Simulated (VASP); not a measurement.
# SnSe (F-43m) in VASP: a series of runs

Aim: see how the results for SnSe move with the level of theory and the settings. Levels: HSE06, PBE, r2SCAN. Tasks: single point.

Everything below comes from runs of VASP 6.6.1. Logs are shortened: lines on timing, memory, paths and dates and some standing lists are left out, and cuts for length are marked.

**1. The cell of the first run**

Symmetry: F-43m, No. 216, cubic system. Conventional cell: a = 6.728 Å, b = 6.728 Å, c = 6.728 Å, α = 90.00°, β = 90.00°, γ = 90.00°. Within 3.8 Å of Sn (site symmetry -43m) lie 4 Se at 2.91 Å. Within 3.8 Å of Se (site symmetry -43m) lie 4 Sn at 2.91 Å.

**2. Single point, HSE06**

POSCAR

```
SnSe
1.0
    0.0000000000      3.3639842963      3.3639842963
    3.3639842963      0.0000000000      3.3639842963
    3.3639842963      3.3639842963      0.0000000000
Sn Se
1 1
Direct
    0.0000000000      0.0000000000      0.0000000000
    0.2500000000      0.2500000000      0.2500000000
```

INCAR.step1

```
SYSTEM = SnSe
PREC = Accurate ; ENCUT = 400
EDIFF = 1E-5 ; ISMEAR = -1
SIGMA = 0.02 ; LREAL = .FALSE.
LASPH = .TRUE. ; NELM = 120
ALGO = Normal ; ISIF = 2
LWAVE = .TRUE. ; LCHARG = .FALSE.
NBANDS = 17 ; GGA = PE
GGA_COMPAT = .FALSE.
```

INCAR.step2

```
SYSTEM = SnSe
PREC = Accurate ; ENCUT = 400
EDIFF = 1E-6 ; ISMEAR = -1
SIGMA = 0.02 ; LREAL = .FALSE.
LASPH = .TRUE. ; NELM = 120
ALGO = Normal ; ISIF = 2
LWAVE = .FALSE. ; LCHARG = .FALSE.
GGA = PE ; LHFCALC = .TRUE.
HFSCREEN = 0.2079 ; PRECFOCK = Normal
NBANDS = 17 ; ISTART = 1
GGA_COMPAT = .FALSE.
```

KPOINTS

```
Automatic mesh
0
G
  4 4 4
  0 0 0
```

Potentials or basis: VASP PAW PBE potentials, release 64 (Sn_d, Se).

Command:

```sh
$ cat potpaw_PBE.64/Sn_d/POTCAR potpaw_PBE.64/Se/POTCAR > POTCAR
$ cp INCAR.step1 INCAR
$ mpirun -np 1 vasp_std > vasp.out
$ cp INCAR.step2 INCAR
$ mpirun -np 1 vasp_std > vasp.out
```

OUTCAR:

```text
SYSTEM = SnSe
   PREC = Accurate
   ENCUT = 400
   EDIFF = 1E-6
   ISMEAR = -1
   LREAL = .FALSE.
   LASPH = .TRUE.
   NELM = 120
   ISIF = 2
   GGA = PE
   LHFCALC = .TRUE.
   HFSCREEN = 0.2079
   PRECFOCK = Normal
   ISTART = 1

 ion  position               nearest neighbor table
   1  0.000  0.000  0.000-   2 2.91   2 2.91   2 2.91   2 2.91
   2  0.250  0.250  0.250-   1 2.91   1 2.91   1 2.91   1 2.91

  LATTYP: Found a face centered cubic cell.
 ALAT       =     6.7279685926

  Lattice vectors:

 A1 = (   0.0000000000,   3.3639842963,   3.3639842963)
 A2 = (   3.3639842963,   0.0000000000,   3.3639842963)
 A3 = (   3.3639842963,   3.3639842963,   0.0000000000)

Analysis of symmetry for initial positions (statically):
=====================================================================
 Subroutine PRICEL returns:
 Original cell was already a primitive cell.

 Routine SETGRP: Setting up the symmetry group for a
 face centered cubic supercell.

 Subroutine GETGRP returns: Found 24 space group operations
 (whereof 24 operations were pure point group operations)
 out of a pool of 48 trial point group operations.

The static configuration has the point symmetry T_d .

Analysis of symmetry for dynamics (positions and initial velocities):
=====================================================================
 Subroutine PRICEL returns:
 Original cell was already a primitive cell.

 Routine SETGRP: Setting up the symmetry group for a
 face centered cubic supercell.

 Subroutine GETGRP returns: Found 24 space group operations
 (whereof 24 operations were pure point group operations)
 out of a pool of 48 trial point group operations.

The dynamic configuration has the point symmetry T_d .

 Subroutine INISYM returns: Found 24 space group operations
 (whereof 24 operations are pure point group operations),
 and found     1 'primitive' translations

----------------------------------------------------------------------------------------

                                     Primitive cell

  volume of cell :      76.1363

  direct lattice vectors                    reciprocal lattice vectors
     0.000000000  3.363984296  3.363984296    -0.148633274  0.148633274  0.148633274
     3.363984296  0.000000000  3.363984296     0.148633274 -0.148633274  0.148633274
     3.363984296  3.363984296  0.000000000     0.148633274  0.148633274 -0.148633274

[... 71 lines left out ...]
   NFREE  =      0    steps in history (QN), initial steepest desc. (CG)
   ISIF   =      2    stress and relaxation
   ISYM   =      3    0-nonsym 1-usesym 2-fastsym
   POTIM  = 0.5000    time-step for ionic-motion
   TEBEG  =    0.0;   TEEND  =   0.0 temperature during run
   PSTRESS=    0.0 pullay stress
   NELECT =      20.0000    total number of electrons
   NUPDOWN=      -1.0000    fix difference up-down
   EMIN   =  10.00;   EMAX   =-10.00  energy-range for DOS
   EFERMI =   0.00;   METHOD = LEGACY
   ISMEAR =    -1;   SIGMA  =   0.02  broadening in eV -4-tet -1-fermi 0-gaus
   EFERMI_NEDOS =   21; number of points for ismear=-14 and -15
   IALGO  =     38    algorithm
   IMIX   =      1    mixing-type and parameters
     AMIX     =   0.40;   BMIX     =  1.00
     AMIX_MAG =   1.60;   BMIX_MAG =  1.00
  volume/ion in A,a.u.               =      38.07       256.90
  Fermi-wavevector in a.u.,A,eV,Ry     =   1.048466  1.981313 14.956615  1.099280
  Thomas-Fermi vector in A             =   2.183388
   LORBIT       =      0    0 simple, 1 ext, 2 COOP (PROOUT), +10 PAW based schemes
   GGA     = PE    functional components
   LHFCALC =     T    Hartree Fock is set to
   PRECFOCK=normal    Normal, Fast or Accurate (Low or Medium for compatibility)
   ENCUT4O =  -1.0   cutoff for four orbital integrals eV
   NKREDX  =     1    reduce k-point grid by
   NKREDY  =     1    reduce k-point grid by
   NKREDZ  =     1    reduce k-point grid by
   AEXX    =    0.2500 exact exchange contribution
   HFSCREEN=    0.2079 screening length (either q_TF or 0.3 A-1)
   HFSCREENC=   0.2079 screening length for correlation (either q_TF or 0.3 A-1)
   ENCUTFOCK=  -1.0 apply spherical cutoff to Coloumb kernel
   IVDW    =     0    specifies the selected vdW correction
   LEPSILON=     F    determine dielectric tensor
   LRPA    =     F    only Hartree local field effects (RPA)
 non-spin polarized calculation
  energy-cutoff  :      400.00
  volume of cell :       76.14
 maximum number of plane-waves:      1411
 NGX is ok and might be reduce to    32

 number of electron      19.9999996 magnetization

 Free energy of the ion-electron system (eV)
  ---------------------------------------------------
  ext. energy  EPLUGINS =         0.00000000
  ---------------------------------------------------
  free energy    TOTEN  =        -9.21562200 eV

  energy without entropy =       -9.21560340  energy(sigma->0) =       -9.21561270

 E-fermi :   2.9942     XC(G=0):  -6.5845

 val. band max:        2.8306584460   @ k =  -0.2500   0.5000   0.2500
 cond. band min:       3.1438727848   @ k =   0.5000   0.5000   0.0000
 fundamental gap:      0.3132143388
 Fermi energy:         2.9941998926

 k-point     1 :       0.0000    0.0000    0.0000
  band No.  band energies     occupation
      1     -21.2618      2.00000
      2     -21.2618      2.00000
      3     -21.2618      2.00000
      4     -21.2455      2.00000
      5     -21.2455      2.00000
      6     -11.9099      2.00000
[... 137 lines left out ...]
      4     -21.2466      2.00000
      5     -21.2445      2.00000
      6     -11.1931      2.00000
[... 9 lines left out ...]
     16      12.2376      0.00000
     17      12.5239      0.00000

------------------------ aborting loop because EDIFF is reached ----------------------------------------

  FORCE on cell =-STRESS in cart. coord.  units (eV):
  Direction    XX          YY          ZZ          XY          YZ          ZX
  --------------------------------------------------------------------------------------
  -------------------------------------------------------------------------------------
  Total        0.0234776      0.0234776      0.0234776     -0.0000000      0.0000000     -0.0000000
  in kB        0.4940526      0.4940526      0.4940526     -0.0000000      0.0000000     -0.0000000
  external PRESSURE =       0.4940526 kB  Pullay stress =       0.0000000 kB

 VOLUME and BASIS-vectors are now :
 -----------------------------------------------------------------------------
  energy-cutoff  :      400.00
  volume of cell :       76.14
      direct lattice vectors                 reciprocal lattice vectors
     0.000000000  3.363984296  3.363984296    -0.148633274  0.148633274  0.148633274
     3.363984296  0.000000000  3.363984296     0.148633274 -0.148633274  0.148633274
     3.363984296  3.363984296  0.000000000     0.148633274  0.148633274 -0.148633274

 POSITION                                       TOTAL-FORCE (eV/Angst)
 -----------------------------------------------------------------------------------
      0.00000      0.00000      0.00000         0.000000      0.000000      0.000000
      1.68199      1.68199      1.68199        -0.000000     -0.000000     -0.000000
 -----------------------------------------------------------------------------------
    total drift:                               -0.000000      0.000001      0.000000

  FREE ENERGIE OF THE ION-ELECTRON SYSTEM (eV)
  ---------------------------------------------------
  free  energy   TOTEN  =        -9.2156220034 eV

  energy  without entropy=       -9.2156033966  energy(sigma->0) =       -9.21561270
```

OUTCAR.step1:

```text
SYSTEM = SnSe
   PREC = Accurate
   ENCUT = 400
   EDIFF = 1E-5
   ISMEAR = -1
   LREAL = .FALSE.
[... 363 lines left out ...]
      0.00000      0.00000      0.00000         0.000000      0.000000      0.000000
      1.68199      1.68199      1.68199        -0.000000     -0.000000     -0.000000
 -----------------------------------------------------------------------------------
    total drift:                                0.000000      0.000000      0.000000

  FREE ENERGIE OF THE ION-ELECTRON SYSTEM (eV)
  ---------------------------------------------------
  free  energy   TOTEN  =        -7.7640868104 eV

  energy  without entropy=       -7.7605070799  energy(sigma->0) =       -7.76229695
```

OSZICAR.step1:

```text
N       E                     dE             d eps       ncg     rms          rms(c)
DAV:   1     0.119138919040E+03    0.11914E+03   -0.83247E+03   280   0.104E+03
DAV:   2     0.402209255303E+01   -0.11512E+03   -0.11182E+03   281   0.269E+02
DAV:   3    -0.777767022119E+01   -0.11800E+02   -0.11594E+02   359   0.881E+01
DAV:   4    -0.808265432068E+01   -0.30498E+00   -0.30480E+00   317   0.160E+01
DAV:   5    -0.809212326381E+01   -0.94689E-02   -0.94687E-02   354   0.263E+00    0.335E+00
DAV:   6    -0.776127037087E+01    0.33085E+00   -0.94170E-01   387   0.443E+00    0.209E+00
DAV:   7    -0.776309033560E+01   -0.18200E-02   -0.88632E-02   289   0.129E+00    0.112E+00
DAV:   8    -0.776676338166E+01   -0.36730E-02   -0.28745E-02   348   0.109E+00    0.270E-01
DAV:   9    -0.776382344809E+01    0.29399E-02   -0.17626E-02   351   0.631E-01    0.941E-02
DAV:  10    -0.776402766917E+01   -0.20422E-03   -0.24002E-03   319   0.211E-01    0.841E-02
DAV:  11    -0.776413507731E+01   -0.10741E-03   -0.25836E-04   285   0.103E-01    0.505E-02
DAV:  12    -0.776407877171E+01    0.56306E-04   -0.17858E-04   304   0.462E-02    0.202E-02
DAV:  13    -0.776408681044E+01   -0.80387E-05   -0.34646E-05   284   0.337E-02
   1 F= -.77640868E+01 E0= -.77622969E+01  d E =-.357973E-02
```

Wall time 7.7 min (1 thread of Intel Xeon (Emerald Rapids), shared host); peak memory 0.29 GiB.

Results:

- Free energy: -9.2156 eV
- Pressure: 0.0 GPa
- Band gap on the k mesh: 0.31 eV (least direct gap 1.05 eV)

Caveat: the structure was generated, so it needn't be the stable form of SnSe; the PAW data sets were made with another functional, which shifts forces and pressure a little; spin-orbit coupling is left out, which moves the levels of the heavy elements.

**3. Single point, PBE**

INCAR

```
SYSTEM = SnSe
PREC = Accurate ; ENCUT = 500
EDIFF = 1E-6 ; ISMEAR = -1
SIGMA = 0.02 ; LREAL = .False.
LASPH = .True. ; NELM = 120
ALGO = Normal ; ISIF = 2
LWAVE = .False. ; LCHARG = .True.
GGA = PE ; LELF = .True.
LVHAR = .True. ; NBANDS = 17
GGA_COMPAT = .False.
```

KPOINTS

```
regular mesh
0
Gamma
  6 6 6
  0 0 0
```

POSCAR is that of step 2.

Potentials or basis: VASP PAW PBE potentials, release 64 (Sn_d, Se).

Command:

```sh
$ cat potpaw_PBE.64/Sn_d/POTCAR potpaw_PBE.64/Se/POTCAR > POTCAR
$ mpirun -np 1 vasp_std > vasp.out
```

It took 46 s on 1 thread of Intel Xeon 8481C, shared host; peak memory 0.2 GiB.

Results (log left out):

```yaml
Free_energy: -7.7504 eV
Pressure: 0.8 GPa
Band_gap_on_the_k_mesh: 0.15 eV (least direct gap 0.64 eV)
```

Levels at points of the mesh, in eV from the valence-band top:
| k point | band 6 | band 7 | band 8 | band 9 | band 10 | band 11 | band 12 | band 13 | band 14 | band 15 |
| --- | --- | --- | --- | --- | --- | --- | --- | --- | --- | --- |
| (0.00, 0.00, 0.00) | -13.14 | -5.19 | -2.16 | -2.16 | -2.16 | 1.60 | 1.60 | 1.60 | 4.95 | 7.57 |
| (0.50, 0.00, 0.00) | -12.68 | -7.06 | -2.68 | -2.68 | -2.05 | 2.36 | 2.36 | 3.48 | 6.48 | 7.56 |
| (0.50, 0.50, 0.00) | -12.51 | -7.33 | -3.37 | -3.37 | -0.49 | 0.15 | 4.48 | 4.48 | 5.71 | 7.46 |

Caveat: the structure was generated, so it needn't be the stable form of SnSe; semilocal functionals underestimate gaps, and a narrow one can read as zero; spin-orbit coupling is left out, which moves the levels of the heavy elements. A k mesh can miss the band edges.

**4. Single point, r2SCAN**

POSCAR is that of step 3.

INCAR.step1

```
ALGO = Normal
EDIFF = 1E-5
ENCUT = 550
GGA = PE
GGA_COMPAT = F
ISMEAR = -1
LASPH = T
LCHARG = F
LREAL = F
LWAVE = T
NBANDS = 17
NELM = 120
PREC = Accurate
SIGMA = 0.02
```

INCAR.step2

```
ALGO = Normal
EDIFF = 1E-6
ENCUT = 550
GGA_COMPAT = F
ISIF = 2
ISMEAR = -1
ISTART = 1
LASPH = T
LCHARG = F
LMIXTAU = T
LREAL = F
LWAVE = F
METAGGA = R2SCAN
NBANDS = 17
NELM = 120
PREC = Accurate
SIGMA = 0.02
```

KPOINTS

```
k-points
0
Gamma
  6 6 6
```

Command:

```sh
$ cat potpaw_PBE.64/Sn_d/POTCAR potpaw_PBE.64/Se/POTCAR > POTCAR
$ cp INCAR.step1 INCAR
$ mpirun -np 1 vasp_std > vasp.out
$ cp INCAR.step2 INCAR
$ mpirun -np 1 vasp_std > vasp.out
```

It took 93 s on 1 thread of Intel Xeon (Emerald Rapids), shared host; peak memory 0.22 GiB.

Results (log left out):

```yaml
Free_energy: -39.2900 eV
Pressure: 0.0 GPa
Band_gap_on_the_k_mesh: 0.22 eV (least direct gap 0.74 eV)
```

Levels at points of the mesh, in eV from the valence-band top:
```tsv
k point	band 8	band 9	band 10	band 11	band 12	band 13
(0.00, 0.00, 0.00)	-2.36	-2.36	-2.36	1.73	1.73	1.73
(0.50, 0.00, 0.00)	-2.89	-2.89	-2.09	2.52	2.52	3.66
(0.50, 0.50, 0.00)	-3.60	-3.60	-0.51	0.22	4.75	4.75
```

Caveat: the structure was generated, so it needn't be the stable form of SnSe; semilocal functionals underestimate gaps, and a narrow one can read as zero; the PAW data sets were made with another functional, which shifts forces and pressure a little; spin-orbit coupling is left out, which moves the levels of the heavy elements. A k mesh can miss the band edges.

**5. The runs side by side**

| level | k mesh | cutoff (eV) | grid for exact exchange (PRECFOCK) | share of exact exchange | screening parameter | gap on the mesh (eV) | pressure (GPa) |
| --- | --- | --- | --- | --- | --- | --- | --- |
| HSE06 | 4 × 4 × 4 | 400 | Normal | 0.25 | 0.2079 1/Å | 0.31 | 0.0 |
| PBE | 6 × 6 × 6 | 500 | - | - | - | 0.15 | 0.8 |
| r2SCAN | 6 × 6 × 6 | 550 | - | - | - | 0.22 | 0.0 |

Alike in all rows: task single point; potentials or basis VASP PAW PBE potentials, release 64 (Sn_d, Se); no spin polarisation; cell as given; smearing fermi-dirac 0.02 eV.

On the cell as given the gap runs from 0.15 eV (PBE) to 0.31 eV (HSE06); the meshes differ, which moves gaps too. The pressure there spans 0.0 GPa (r2SCAN) to 0.8 GPa (PBE); a positive pressure means that this level wants a larger cell, a negative one a smaller.

Caveats: the structure was generated, so it needn't be the stable form of SnSe; spin-orbit coupling is left out, which moves the levels of the heavy elements; the PAW data sets were made with another functional, which shifts forces and pressure a little (at least some runs); semilocal functionals underestimate gaps, and a narrow one can read as zero (at least some runs).

Absolute energies hang on the potentials; compare differences alone.
